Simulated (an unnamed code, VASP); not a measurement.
## Two plane-wave programs on InP

File INCAR:

```
SYSTEM = InP
ALGO = Normal
EDIFF = 1E-6
ENCUT = 500
GGA = CA
GGA_COMPAT = .FALSE.
ISIF = 2
ISMEAR = 0
LASPH = .TRUE.
LCHARG = .TRUE.
LELF = .TRUE.
LREAL = .FALSE.
LVHAR = .TRUE.
LWAVE = .FALSE.
NBANDS = 16
NELM = 120
PREC = Accurate
SIGMA = 0.02
```

Contents of KPOINTS:

```
k-points
0
G
  10 10 10
  0 0 0
```

The input POSCAR:

```
InP
1.0
    0.0000000000      2.9134367942      2.9134367942
    2.9134367942      0.0000000000      2.9134367942
    2.9134367942      2.9134367942      0.0000000000
In P
1 1
Direct
    0.0000000000      0.0000000000      0.0000000000
    0.7500000000      0.7500000000      0.7500000000
```

Input for the unnamed code:

```yaml
crystal:
  lattice:
    - [0.0, 2.9134367942, 2.9134367942]
    - [2.9134367942, 0.0, 2.9134367942]
    - [2.9134367942, 2.9134367942, 0.0]
  atoms:
    - { symbol: In, position: [0.0, 0.0, 0.0] }
    - { symbol: P, position: [0.75, 0.75, 0.75] }
basis:
  ecutwfc: 420
kpoints:
  mp_grid: { grid: [10, 10, 10] }
  band_path:
    path:
      - [[0.0, 0.0, 0.0], [-0.5, -0.5, 0.0], [-0.375, -0.375, 0.25]]
      - [[-0.375, 0.0, 0.375], [0.0, 0.0, 0.0], [0.0, 0.0, 0.5], [-0.5, -0.25, 0.25], [-0.5, -0.5, 0.0]]
    npoints: 10
hamiltonian:
  xc: lda
  pseudopotentials: { kind: paw, paw: { folder: soft_1 } }
scf:
  occupations: { method: gaussian, width: 0.02 }
  n_extra_bands: 7
output:
  forces: true
  stress: true
  eigenvalues: true
```

Alike in both runs: task single point; functional LDA; k mesh 10 × 10 × 10; occupations gaussian, width 0.02 eV; no spin polarisation.

```csv
,VASP,unnamed code
version,VASP 6.6.1,unnamed code
potentials or method,"VASP PAW LDA potentials, release 64 (In_d, P), cutoff 500 eV","scalar-relativistic, plane waves, PAW"
valence electrons in the cell,18,18
```

|  | VASP | unnamed code | unnamed code less VASP |
| --- | --- | --- | --- |
| gap on the k mesh at the Fermi level (eV) | 0.61 | 0.58 | -0.031 |
| least direct gap on the mesh (eV) | 0.61 | 0.58 | -0.031 |
| pressure (GPa) | 0.0 | 0.0 | -0.02 |

LDA's correlation is that of Perdew and Zunger in VASP and of Perdew and Wang (1992) in the unnamed code.

Cost of the runs:

- unnamed code: 3.2 s of wall time on 2 threads of an Intel Xeon Platinum 8259CL (Skylake/Cascade Lake), started by `dft run input.yaml --threads 2 --pin off --max-ram 6144MiB --backend cpu --events-out ev --progress --plain --runs-dir out`.

Each run was timed once on a shared host, so it is rough. A run may also have computed things that aren't shown. The unnamed code was a development build. These times show the scale of the cost.
